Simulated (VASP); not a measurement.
A run of VASP 6.6.1:

Contents of INCAR:

```
SYSTEM = CdS
  ALGO = Normal
  EDIFF = 1E-8
  ENCUT = 400
  GGA_COMPAT = .False.
  ISIF = 2
  ISMEAR = -1
  LASPH = .True.
  LCHARG = .False.
  LEFG = .True.
  LREAL = .False.
  LWAVE = .False.
  NBANDS = 26
  NELM = 120
  PREC = Accurate
  SIGMA = 0.02
```

The input KPOINTS:

```
k-points
0
Gamma
  8 8 4
  0 0 0
```

Contents of POSCAR:

```
CdS
1.0
    4.1347992034     -0.0413479920     -0.0413479920
   -2.1032080132      3.6015151457     -0.0151344155
   -0.0674900000     -0.0674900000      6.7490000000
Cd S
2 2
Direct
    0.3333333333      0.6666666667      0.0000000000
    0.6666666667      0.3333333333      0.5000000000
    0.3333333333      0.6666666667      0.3850000000
    0.6666666667      0.3333333333      0.8850000000
```

Potentials or basis: VASP PAW LDA potentials, release 64 (Cd, S).

Launch:

```sh
$ cat potpaw_LDA.64/Cd/POTCAR potpaw_LDA.64/S/POTCAR > POTCAR
$ mpirun -np 1 vasp_std > vasp.out
```

Hardware: 1 thread of Oxide Virtual Turin-like Processor, on a shared host.

Problem. How long does it take, and how much memory?

Solution. Wall time 7 min on 1 thread of Oxide Virtual Turin-like Processor, on a shared host, peak memory 0.27 GiB. Counts: scf iterations 21, k points 132.
